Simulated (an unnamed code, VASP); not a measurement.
SrMo: VASP beside the unnamed code

```
Sr Mo
1.0
     2.76920   -5.96704    0.00000
     2.76920    5.96704    0.00000
     0.00000    0.00000    3.62455
Sr Mo
2 2
Direct
  0.63994 0.36006 0.75000
  0.36006 0.63994 0.25000
  0.93607 0.06393 0.75000
  0.06393 0.93607 0.25000
```

Alike in both runs: functional PBE; k mesh 4 × 4 × 6; occupations gaussian, width 0.1 eV; no spin polarisation.

The unnamed code relaxed the structure, and its values are those at the end. VASP's run is a single point on that final structure, the one shown.

|  | VASP | unnamed code |
| --- | --- | --- |
| version | VASP 6.6.1 | unnamed code |
| potentials or method | VASP PAW PBE potentials, release 64 (Sr_sv, Mo_sv) | scalar-relativistic, plane waves, PAW |
| plane-wave cutoff (eV) | 520 | 420 |
| valence electrons in the cell | 48 | 48 |

|  | VASP | unnamed code | unnamed code less VASP |
| --- | --- | --- | --- |
| gap on the k mesh at the Fermi level (eV) | none | none | - |
| pressure (GPa) | 0.2 | 0.0 | -0.24 |
| rms of the force components (eV/Å) | 0.029 | 0.012 | -0.0174 |

A gap of «none» marks a metal or a gap that the smearing closes.

How long it took:

- unnamed code: 29 s of wall time on 1 thread of an Arm Neoverse V2, started by `dft run input.yaml --threads 1 --pin off --max-ram 2560MiB --backend cpu --events-out ev --progress --plain --runs-dir out`.

Each time is that of a single run on a host shared with other jobs, which can slow it. The unnamed code's time covers its whole relaxation, of 5 steps. The unnamed code was a development build.
